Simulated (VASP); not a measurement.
# Si (a cell with a defect) in VASP: notebook

The runs below take Si (a cell with a defect) through single point, with PBE.

Program: VASP 6.6.1. These are calculated values, not measurements. Logs are shortened: lines on timing, memory, paths and dates and some standing lists are left out, and cuts for length are marked.

## 1. The cell of the first run

The cell holds a defect, 53 atoms: a = 11.604 Å, b = 11.604 Å, c = 11.604 Å, α = 60.00°, β = 60.00°, γ = 60.00°.

## 2. Single point, PBE

File INCAR:

```
  PREC = Accurate
  ENCUT = 520
  EDIFF = 1E-6
  ISMEAR = 0
  SIGMA = 0.02
  LREAL = Auto
  LASPH = T
  NELM = 60
  ALGO = Normal
  ISIF = 2
  LWAVE = F
  LCHARG = F
  GGA = PE
  NELECT = 210.0
  NBANDS = 138
  LUSENCCL = F
```

File KPOINTS:

```
regular mesh
0
Gamma
  2 2 2
```

File POSCAR:

```
Si
1.0
    8.2051406440      0.0000000000      8.2051406440
    8.2051406440      8.2051406440      0.0000000000
    0.0000000000      8.2051406440      8.2051406440
Si
53
Direct
    0.2243779333      0.2243778114      0.2243779333
    0.2479694850      0.5781981938      0.2479696069
    0.2506342779      0.9257724919      0.2506342779
    0.5781981938      0.2479694850      0.2479696069
    0.5812530470      0.5812531688      0.2502058269
    0.5841630519      0.9170539941      0.2490733662
    0.9257724309      0.2506342169      0.2506343388
    0.9170539941      0.5841630519      0.2490733662
    0.9185414763      0.9185415981      0.2504124048
    0.2479695460      0.2479695460      0.5781982547
    0.2502058269      0.5812531688      0.5812530470
    0.2490733052      0.9170540551      0.5841631129
    0.5812531688      0.2502058269      0.5812530470
    0.5830453989      0.5830453989      0.5830453989
    0.5832837861      0.9161365815      0.5832837861
    0.9170539941      0.2490733662      0.5841630519
    0.9161365205      0.5832838470      0.5832838470
    0.9169527162      0.9169527162      0.5843405016
    0.2506342779      0.2506342779      0.9257723700
    0.2490733052      0.5841631129      0.9170539332
    0.2504124048      0.9185415981      0.9185414763
    0.5841631129      0.2490733052      0.9170539332
    0.5832838470      0.5832838470      0.9161365205
    0.5843405626      0.9169527771      0.9169526552
    0.9185415372      0.2504123438      0.9185415372
    0.9169527162      0.5843405016      0.9169527162
    0.9174765341      0.9174765341      0.9174764122
    0.1669101798      0.4834104218      0.1669101798
    0.1687644442      0.8356670894      0.1687644442
    0.4834104218      0.1669101798      0.1669101798
    0.4980521575      0.4980521575      0.1666528411
    0.5004246945      0.8338995389      0.1668025034
    0.8356671503      0.1687645051      0.1687643832
    0.8338995999      0.5004245117      0.1668025643
    0.8350533888      0.8350533888      0.1675868288
    0.1669101798      0.1669101798      0.4834105437
    0.1666528411      0.4980521575      0.4980521575
    0.1668025034      0.8338995389      0.5004246945
    0.4980521575      0.1666528411      0.4980521575
    0.4995880239      0.4995879020      0.4995880239
    0.4997887517      0.8332398306      0.4997887517
    0.8338994780      0.1668025643      0.5004246336
    0.8332398915      0.4997886908      0.4997888126
    0.8336789455      0.8336789455      0.5008632001
    0.1687644442      0.1687644442      0.8356672113
    0.1668025643      0.5004245117      0.8338995999
    0.1675868288      0.8350533888      0.8350533888
    0.5004246336      0.1668025643      0.8338994780
    0.4997888126      0.4997886908      0.8332398915
    0.5008632001      0.8336789455      0.8336789455
    0.8350533278      0.1675868897      0.8350533278
    0.8336789455      0.5008630782      0.8336789455
    0.8339816826      0.8339816826      0.8339816826
```

Potentials or basis: VASP PAW PBE potentials, release 64 (Si).

Started as:

```sh
$ cat potpaw_PBE.64/Si/POTCAR > POTCAR
$ mpirun -np 1 vasp_std > vasp.out
```

OUTCAR:

```text
PREC = Accurate
   ENCUT = 520
   EDIFF = 1E-6
   ISMEAR = 0
   LREAL = Auto
   LASPH = T
   NELM = 60
   ISIF = 2
   GGA = PE
   NELECT = 210.0

 ion  position               nearest neighbor table
   1  0.224  0.224  0.224-  30 2.52  28 2.52  36 2.52
   2  0.248  0.578  0.248-  37 2.37  31 2.37  28 2.44  29 2.44
   3  0.251  0.926  0.251-  32 2.37  38 2.37  29 2.41
   4  0.578  0.248  0.248-  39 2.37  31 2.37  30 2.44  33 2.44
   5  0.581  0.581  0.250-  40 2.36  31 2.37  32 2.39  34 2.39
   6  0.584  0.917  0.249-  32 2.36  30 2.38  41 2.38  35 2.38
   7  0.926  0.251  0.251-  34 2.37  42 2.37  33 2.41
   8  0.917  0.584  0.249-  34 2.36  28 2.38  43 2.38  35 2.38
   9  0.919  0.919  0.250-  35 2.37  33 2.37  29 2.37  44 2.37
  10  0.248  0.248  0.578-  37 2.37  39 2.37  36 2.44  45 2.44
  11  0.250  0.581  0.581-  40 2.36  37 2.37  38 2.39  46 2.39
  12  0.249  0.917  0.584-  38 2.36  36 2.38  41 2.38  47 2.38
  13  0.581  0.250  0.581-  40 2.36  39 2.37  42 2.39  48 2.39
  14  0.583  0.583  0.583-  41 2.37  43 2.37  49 2.37  40 2.37
  15  0.583  0.916  0.583-  41 2.37  44 2.37  50 2.37  39 2.37
  16  0.917  0.249  0.584-  42 2.36  36 2.38  43 2.38  51 2.38
  17  0.916  0.583  0.583-  43 2.37  52 2.37  44 2.37  37 2.37
  18  0.917  0.917  0.584-  53 2.37  38 2.37  42 2.37  44 2.37
  19  0.251  0.251  0.926-  46 2.37  48 2.37  45 2.41
  20  0.249  0.584  0.917-  46 2.36  28 2.38  49 2.38  47 2.38
  21  0.250  0.919  0.919-  47 2.37  45 2.37  29 2.37  50 2.37
  22  0.584  0.249  0.917-  48 2.36  30 2.38  49 2.38  51 2.38
  23  0.583  0.583  0.916-  49 2.37  52 2.37  50 2.37  31 2.37
  24  0.584  0.917  0.917-  53 2.37  48 2.37  32 2.37  50 2.37
  25  0.919  0.250  0.919-  51 2.37  33 2.37  45 2.37  52 2.37
[... 26 lines left out ...]
  52  0.834  0.501  0.834-  26 2.37  23 2.37  17 2.37  25 2.37
  53  0.834  0.834  0.834-  24 2.37  18 2.37  26 2.37  27 2.37

  LATTYP: Found a face centered cubic cell.
 ALAT       =    16.4102812880

  Lattice vectors:

 A1 = (   8.2051406440,   0.0000000000,   8.2051406440)
 A2 = (   8.2051406440,   8.2051406440,   0.0000000000)
 A3 = (   0.0000000000,   8.2051406440,   8.2051406440)

Analysis of symmetry for initial positions (statically):
=====================================================================
 Subroutine PRICEL returns:
 Original cell was already a primitive cell.

 Routine SETGRP: Setting up the symmetry group for a
 face centered cubic supercell.

 Subroutine GETGRP returns: Found  6 space group operations
 (whereof  6 operations were pure point group operations)
 out of a pool of 48 trial point group operations.

The static configuration has the point symmetry C_3v.

Analysis of symmetry for dynamics (positions and initial velocities):
=====================================================================
 Subroutine PRICEL returns:
 Original cell was already a primitive cell.

 Routine SETGRP: Setting up the symmetry group for a
 face centered cubic supercell.

 Subroutine GETGRP returns: Found  6 space group operations
 (whereof  6 operations were pure point group operations)
 out of a pool of 48 trial point group operations.

The dynamic configuration has the point symmetry C_3v.

 Subroutine INISYM returns: Found  6 space group operations
 (whereof  6 operations are pure point group operations),
 and found     1 'primitive' translations

----------------------------------------------------------------------------------------

                                     Primitive cell

  volume of cell :    1104.8112

  direct lattice vectors                    reciprocal lattice vectors
     8.205140644  0.000000000  8.205140644     0.060937408 -0.060937408  0.060937408
     8.205140644  8.205140644  0.000000000     0.060937408  0.060937408 -0.060937408
     0.000000000  8.205140644  8.205140644    -0.060937408  0.060937408  0.060937408

  length of vectors
    11.603821180 11.603821180 11.603821180     0.105546686  0.105546686  0.105546686

  position of ions in fractional coordinates (direct lattice)
[... 49 lines left out ...]
 Gauss-broadening in eV      SIGMA  =   0.02
  energy-cutoff  :      520.00
  volume of cell :     1104.81
 maximum number of plane-waves:     29794
 NGX is ok and might be reduce to    90

 number of electron     210.0000008 magnetization

 Free energy of the ion-electron system (eV)
  ---------------------------------------------------
  ext. energy  EPLUGINS =         0.00000000
  ---------------------------------------------------
  free energy    TOTEN  =      -293.97831943 eV

  energy without entropy =     -293.96918450  energy(sigma->0) =     -293.97375197

 E-fermi :   5.0293     XC(G=0):  -9.2404

 val. band max:        5.0212065383   @ k =   0.5000   0.0000   0.0000
 cond. band min:       5.0866790619   @ k =   0.5000   0.5000   0.5000
 fundamental gap:      0.0654725236
 Fermi energy:         5.0292770072

 k-point     1 :       0.0000    0.0000    0.0000
  band No.  band energies     occupation
      1      -6.2801      2.00000
      2      -5.0091      2.00000
      3      -4.9988      2.00000
      4      -4.9988      2.00000
      5      -4.9866      2.00000
      6      -4.9335      2.00000
[... 109 lines left out ...]
    116       6.9826      0.00000
    117       7.0494      0.00000

 k-point     2 :       0.5000    0.0000    0.0000
  band No.  band energies     occupation
      1      -5.9767      2.00000
      2      -5.8789      2.00000
      3      -5.0741      2.00000
      4      -5.0623      2.00000
      5      -5.0545      2.00000
      6      -5.0234      2.00000
[... 109 lines left out ...]
    116       7.4286      0.00000
    117       7.4438      0.00000

 k-point     3 :       0.5000    0.5000    0.5000
  band No.  band energies     occupation
      1      -5.9395      2.00000
      2      -5.9186      2.00000
      3      -5.0669      2.00000
      4      -5.0669      2.00000
      5      -5.0646      2.00000
      6      -5.0101      2.00000
[... 109 lines left out ...]
    116       7.4530      0.00000
    117       7.4530      0.00000

 k-point     4 :       0.5000    0.5000    0.0000
  band No.  band energies     occupation
      1      -5.8339      2.00000
      2      -5.7988      2.00000
      3      -5.3894      2.00000
      4      -5.3809      2.00000
      5      -5.3542      2.00000
      6      -5.2491      2.00000
[... 109 lines left out ...]
    116       7.5465      0.00000
    117       7.5663      0.00000
 [bands above 117 left out]

------------------------ aborting loop because EDIFF is reached ----------------------------------------

  FORCE on cell =-STRESS in cart. coord.  units (eV):
  Direction    XX          YY          ZZ          XY          YZ          ZX
  --------------------------------------------------------------------------------------
  -------------------------------------------------------------------------------------
  Total      -28.8711473    -28.8711473    -28.8711473     -1.2809928     -1.2809928     -1.2809928
  in kB      -41.8684170    -41.8684170    -41.8684170     -1.8576727     -1.8576727     -1.8576727
  external PRESSURE =     -41.8684170 kB  Pullay stress =       0.0000000 kB

 VOLUME and BASIS-vectors are now :
 -----------------------------------------------------------------------------
  energy-cutoff  :      520.00
  volume of cell :     1104.81
      direct lattice vectors                 reciprocal lattice vectors
     8.205140644  0.000000000  8.205140644     0.060937408 -0.060937408  0.060937408
     8.205140644  8.205140644  0.000000000     0.060937408  0.060937408 -0.060937408
     0.000000000  8.205140644  8.205140644    -0.060937408  0.060937408  0.060937408

 POSITION                                       TOTAL-FORCE (eV/Angst)
 -----------------------------------------------------------------------------------
      3.68210      3.68210      3.68211         0.351696      0.351696      0.351696
      6.77882      6.77882      4.06925        -0.011347     -0.011347     -0.015913
      9.65258      9.65258      4.11298        -0.078164     -0.078164     -0.000348
      6.77882      4.06925      6.77882        -0.011347     -0.015913     -0.011347
      9.53853      6.82224      6.82224         0.001273      0.002934      0.002934
     12.31770      9.56824      6.83682         0.015775     -0.007109     -0.006482
[... 45 lines left out ...]
     10.95010     10.95010     13.68091        -0.010778     -0.010778      0.005164
     13.68587     13.68587     13.68587         0.001391      0.001391      0.001391
 -----------------------------------------------------------------------------------
    total drift:                               -0.012119     -0.012081     -0.012164

  FREE ENERGIE OF THE ION-ELECTRON SYSTEM (eV)
  ---------------------------------------------------
  free  energy   TOTEN  =      -293.9783194324 eV

  energy  without entropy=     -293.9691845029  energy(sigma->0) =     -293.97375197
```

Run time: 76 s. Hardware: 1 × NVIDIA H100 80GB with 1 thread of Intel Xeon Platinum 8481C at 2.70GHz (Sapphire Rapids), shared host; peak memory 1.9 GiB.

Results:

* Free energy: -293.9783 eV
* Largest force: 0.609 eV/Å

Forces in eV/Å, atoms in the order of the input:
```
Si   0.352  0.352  0.352
Si  -0.011 -0.011 -0.016
Si  -0.078 -0.078  0.000
Si  -0.011 -0.016 -0.011
Si   0.001  0.003  0.003
Si   0.016 -0.007 -0.006
Si  -0.078  0.000 -0.078
Si   0.016 -0.006 -0.007
Si  -0.007 -0.019 -0.019
Si  -0.016 -0.011 -0.011
Si   0.003  0.001  0.003
Si  -0.007  0.016 -0.006
Si   0.003  0.003  0.001
Si  -0.009 -0.009 -0.009
Si   0.003  0.003 -0.011
Si  -0.007 -0.006  0.016
Si   0.003 -0.011  0.003
Si   0.002  0.005  0.005
Si   0.000 -0.078 -0.078
Si  -0.006  0.016 -0.007
Si  -0.019 -0.007 -0.019
Si  -0.006 -0.007  0.016
Si  -0.011  0.003  0.003
Si   0.005  0.002  0.005
Si  -0.019 -0.019 -0.007
Si   0.005  0.005  0.002
Si  -0.002 -0.002 -0.002
Si   0.006  0.006  0.010
Si  -0.035 -0.035 -0.007
Si   0.006  0.010  0.006
Si  -0.008  0.003  0.003
Si  -0.004 -0.005  0.000
Si  -0.035 -0.007 -0.035
Si  -0.004  0.000 -0.005
Si  -0.017  0.000  0.000
Si   0.010  0.006  0.006
Si   0.003 -0.008  0.003
Si  -0.005 -0.004  0.000
Si   0.003  0.003 -0.008
Si   0.001  0.001  0.001
Si  -0.001 -0.001 -0.011
Si  -0.005  0.000 -0.004
Si  -0.001 -0.011 -0.001
Si   0.005 -0.011 -0.011
Si  -0.007 -0.035 -0.035
Si   0.000 -0.004 -0.005
Si   0.000 -0.017  0.000
Si   0.000 -0.005 -0.004
Si  -0.011 -0.001 -0.001
Si  -0.011  0.005 -0.011
Si   0.000  0.000 -0.017
Si  -0.011 -0.011  0.005
Si   0.001  0.001  0.001
```

Caveat: the cell carries a net charge on a neutralising background, which shifts energy and pressure; the cell is charged against a uniform background, so pressure and absolute levels hang on convention.

## 3. Single point, PBE

File INCAR:

```
SYSTEM = Si
PREC = Accurate
ENCUT = 520
EDIFF = 1E-6
ISMEAR = 0
SIGMA = 0.02
LREAL = Auto
LASPH = .True.
NELM = 60
ALGO = Normal
ISIF = 2
LWAVE = .False.
LCHARG = .True.
GGA = PE
LELF = .True.
LVHAR = .True.
NELECT = 210.0
NBANDS = 138
LUSENCCL = .False.
```

File KPOINTS:

```
Automatic mesh
0
Gamma
  2 2 2
  0 0 0
```

File POSCAR:

```
Si
1.0
    8.2051406440      0.0000000000      8.2051406440
    8.2051406440      8.2051406440      0.0000000000
    0.0000000000      8.2051406440      8.2051406440
Si
53
Direct
    0.1922889038      0.1922892694      0.1922887819
    0.2479022101      0.5809993645      0.2479022101
    0.2497564745      0.9332561539      0.2497564745
    0.5809994255      0.2479022711      0.2479022711
    0.5816131870      0.5816133089      0.2490798255
    0.5827671587      0.9162420032      0.2498641509
    0.9332561539      0.2497564745      0.2497564745
    0.9162420641      0.5827670978      0.2498640900
    0.9186146011      0.9186144793      0.2500138741
    0.2479022101      0.2479023320      0.5809994864
    0.2490798255      0.5816133089      0.5816131870
    0.2498641509      0.9162420032      0.5827671587
    0.5816133089      0.2490798255      0.5816131870
    0.5826850151      0.5826850151      0.5826848932
    0.5829878131      0.9158034367      0.5829876912
    0.9162420032      0.2498641509      0.5827671587
    0.9158034976      0.5829877521      0.5829876303
    0.9168778850      0.9168778850      0.5834268062
    0.2497565354      0.2497565354      0.9332559711
    0.2498641509      0.5827671587      0.9162420032
    0.2500138132      0.9186145402      0.9186145402
    0.5827670978      0.2498642118      0.9162419422
    0.5829876912      0.5829876912      0.9158034367
    0.5834267452      0.9168779460      0.9168778241
    0.9186144793      0.2500138741      0.9186144793
    0.9168778850      0.5834268062      0.9168778850
    0.9170786738      0.9170786738      0.9170786738
    0.1660324983      0.4908934746      0.1660324983
    0.1686971083      0.8384684430      0.1686971083
    0.4908941449      0.1660324374      0.1660323155
    0.4981250386      0.4981251605      0.1662543105
    0.4996127035      0.8325036457      0.1675932881
    0.8384685648      0.1686971083      0.1686971083
    0.8325035848      0.4996127645      0.1675933491
    0.8354136507      0.8354136507      0.1664608273
    0.1660323155      0.1660323155      0.4908945105
    0.1662543105      0.4981251605      0.4981250386
    0.1675932881      0.8325036457      0.4996127035
    0.4981250995      0.1662542495      0.4981252214
    0.4991901026      0.4991902245      0.4991902245
    0.4997139815      0.8323261960      0.4997139815
    0.8325036457      0.1675932881      0.4996127035
    0.8323261960      0.4997139815      0.4997139815
    0.8333828507      0.8333828507      0.5005301771
    0.1686971083      0.1686971083      0.8384685648
    0.1675934100      0.4996127035      0.8325035239
    0.1664607664      0.8354135898      0.8354137116
    0.4996126426      0.1675933491      0.8325035848
    0.4997138596      0.4997139815      0.8323261960
    0.5005301771      0.8333828507      0.8333828507
    0.8354135898      0.1664608883      0.8354135898
    0.8333828507      0.5005301771      0.8333828507
    0.8336212378      0.8336212378      0.8336213597
```

Potentials or basis: VASP PAW PBE potentials, release 64 (Si).

Started as:

```sh
$ cat potpaw_PBE.64/Si/POTCAR > POTCAR
$ mpirun -np 1 vasp_std > vasp.out
```

Run time: 2.4 min. Hardware: 1 × NVIDIA H100 80GB with 1 thread of Intel Xeon Platinum 8481C at 2.70GHz (Sapphire Rapids), shared host; peak memory 1.9 GiB.

Results (log left out):

| Quantity | Value |
| --- | --- |
| Free energy | -293.9782 eV |
| Largest force | 0.610 eV/Å |

Forces on the atoms (eV/Å):
```
Si  -0.352 -0.352 -0.352
Si   0.035  0.035  0.005
Si  -0.006 -0.006 -0.009
Si   0.035  0.005  0.035
Si   0.018  0.002  0.002
Si   0.002 -0.001  0.003
Si  -0.006 -0.009 -0.006
Si   0.002  0.003 -0.001
Si   0.006 -0.005 -0.005
Si   0.005  0.035  0.035
Si   0.002  0.018  0.002
Si  -0.001  0.002  0.003
Si   0.002  0.002  0.018
Si  -0.003 -0.003 -0.003
Si   0.010  0.010 -0.006
Si  -0.001  0.003  0.002
Si   0.010 -0.006  0.010
Si   0.015  0.004  0.004
Si  -0.009 -0.006 -0.006
Si   0.003  0.002 -0.001
Si  -0.005  0.006 -0.005
Si   0.003 -0.001  0.002
Si  -0.006  0.010  0.010
Si   0.004  0.015  0.004
Si  -0.005 -0.005  0.006
Si   0.004  0.004  0.015
Si   0.002  0.002  0.002
Si   0.078  0.078  0.001
Si   0.011  0.011  0.016
Si   0.078  0.001  0.078
Si   0.005  0.017  0.017
Si  -0.013  0.006  0.005
Si   0.011  0.016  0.011
Si  -0.013  0.005  0.006
Si   0.002  0.000  0.000
Si   0.001  0.078  0.078
Si   0.017  0.005  0.017
Si   0.006 -0.013  0.005
Si   0.017  0.017  0.005
Si   0.002  0.002  0.002
Si  -0.003 -0.003 -0.001
Si   0.006  0.005 -0.013
Si  -0.003 -0.001 -0.003
Si   0.011 -0.004 -0.004
Si   0.016  0.011  0.011
Si   0.005 -0.013  0.006
Si   0.000  0.002  0.000
Si   0.005  0.006 -0.013
Si  -0.001 -0.003 -0.003
Si  -0.004  0.011 -0.004
Si   0.000  0.000  0.002
Si  -0.004 -0.004  0.011
Si   0.007  0.007  0.007
```

Levels at points of the mesh, in eV from the Fermi level:
```
           k point  band 103  band 104  band 105  band 106  band 107  band 108
(0.00, 0.00, 0.00)      0.14      0.14      0.18      1.02      1.02      1.06
(0.50, 0.00, 0.00)     -0.31     -0.21     -0.01     -0.01      0.90      0.97
(0.50, 0.50, 0.50)     -0.34     -0.24      0.06      0.06      0.76      0.76
(0.50, 0.50, 0.00)     -0.46     -0.34     -0.15     -0.02      0.69      0.88
```

Caveat: the cell carries a net charge on a neutralising background, which shifts energy and pressure; the cell is charged against a uniform background, so pressure and absolute levels hang on convention.
